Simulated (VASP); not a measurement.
# Sc4GeSe: single point with PBE

Crystal: Sc4GeSe.

```xyz
6
Lattice="-4.0140 4.0140 2.6363 4.0140 -4.0140 2.6363 4.0140 4.0140 -2.6363" Properties=species:S:1:pos:R:3 pbc="T T T"
Sc    2.5579    0.0000    0.0000
Sc    5.4702    0.0000    0.0000
Sc    0.0000    2.5579    0.0000
Sc    0.0000    5.4702    0.0000
Ge    0.0000    0.0000    2.6363
Se    0.0000    0.0000    0.0000
```

The cell was generated, and may not be a known phase.

* Program: VASP 6.6.1
* Task: single point
* Functional: PBE
* Potentials or basis: VASP PAW PBE potentials, release 64 (Sc_sv, Ge_d, Se)
* Cutoff: 520 eV
* k mesh: 8 × 8 × 8
* Occupations: gaussian, width 0.1 eV
* Spin: no spin polarisation
* Dipole correction: no
* Further INCAR settings: ALGO = Normal; EDIFF = 1e-06; NBANDS = 41

```json
{
  "Pressure": "0.1 GPa",
  "Largest force": "0.016 eV/Å",
  "Band gap on the k mesh": "zero (bands 32 and 33 overlap by 0.46 eV)"
}
```

Forces in eV/Å, atoms in the order of the input:
```
Sc   0.016  0.000  0.000
Sc  -0.016  0.000  0.000
Sc   0.000  0.016  0.000
Sc   0.000 -0.016  0.000
Ge   0.000  0.000  0.000
Se   0.000  0.000  0.000
```

Levels at points of the mesh, in eV from the Fermi level:
```
           k point  band 28  band 29  band 30  band 31  band 32  band 33  band 34  band 35  band 36  band 37
(0.00, 0.00, 0.00)    -0.90    -0.90    -0.48    -0.46     0.03     0.04     0.34     0.34     1.08     1.08
(0.50, 0.00, 0.00)    -1.53    -1.05    -0.71    -0.39    -0.15    -0.02     0.33     0.51     0.81     1.16
(0.50, 0.50, 0.00)    -1.01    -0.98    -0.58    -0.40    -0.32    -0.29     0.34     0.61     1.28     1.38
(0.50, 0.50, 0.50)    -1.58    -1.58    -0.43     0.05     0.13     0.50     0.50     0.70     0.79     1.10
```

Run time: 7.9 min on 1 thread of Intel Xeon 8259CL (shared host), peak memory 0.58 GiB.
